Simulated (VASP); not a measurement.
PtF2: single point with PBE

The system is PtF2.

```
Pt F
1.0
     4.09023    0.00000    0.00000
     0.00000    4.09023    0.00000
     0.00000    0.00000    2.78290
Pt F
1 2
Direct
  0.00000 0.00000 0.66445
  0.50000 0.00000 0.66445
  0.00000 0.50000 0.66445
```

The cell was generated, and may not be a known phase.

```json
{"Program": "VASP 6.6.1", "Task": "single point", "Functional": "PBE", "Potentials or basis": "VASP PAW PBE potentials, release 64 (Pt, F)", "Cutoff": "600 eV", "k mesh": "4 × 4 × 6", "Occupations": "gaussian, width 0.1 eV", "Spin": "no spin polarisation"}
```

| Property | Result |
| --- | --- |
| Pressure | 0.0 GPa |
| Band gap on the k mesh | zero (bands 12 and 13 overlap by 2.89 eV) |

Stress tensor (GPa, compression positive):
```
 0.26  0.00  0.00
 0.00  0.26  0.00
 0.00  0.00 -0.45
```

Levels at points of the mesh, in eV from the Fermi level:
| k point | band 8 | band 9 | band 10 | band 11 | band 12 | band 13 | band 14 | band 15 | band 16 | band 17 |
| --- | --- | --- | --- | --- | --- | --- | --- | --- | --- | --- |
| (0.00, 0.00, 0.00) | -3.29 | -3.04 | -2.30 | -1.00 | -0.90 | -0.90 | 1.47 | 9.18 | 10.89 | 10.89 |
| (0.50, 0.00, 0.00) | -3.83 | -3.16 | -0.89 | -0.76 | -0.04 | 0.12 | 5.31 | 6.63 | 10.87 | 13.33 |
| (0.50, 0.50, 0.00) | -3.83 | -3.19 | -0.10 | 0.12 | 0.12 | 3.32 | 6.74 | 7.55 | 7.55 | 10.01 |
| (0.00, 0.00, 0.50) | -3.59 | -2.89 | -2.89 | -2.00 | -0.84 | 0.29 | 5.82 | 7.08 | 13.81 | 13.89 |
| (0.50, 0.00, 0.50) | -3.82 | -2.86 | -1.05 | -0.61 | -0.21 | 2.35 | 5.30 | 9.26 | 11.35 | 12.39 |
| (0.50, 0.50, 0.50) | -3.05 | -1.04 | -1.04 | 0.03 | 1.94 | 3.38 | 4.67 | 10.27 | 10.83 | 13.83 |

Wall time 15 s on 1 thread of Intel(R) Xeon(R) Platinum 8375C CPU @ 2.90GHz (Ice Lake), with other jobs on the host, peak memory 0.19 GiB.

Caveat: the k points lie up to 0.38 Å⁻¹ apart, too coarse for converged energies and pressures of a metal; spin-orbit coupling is left out, which moves the levels of the heavy elements.
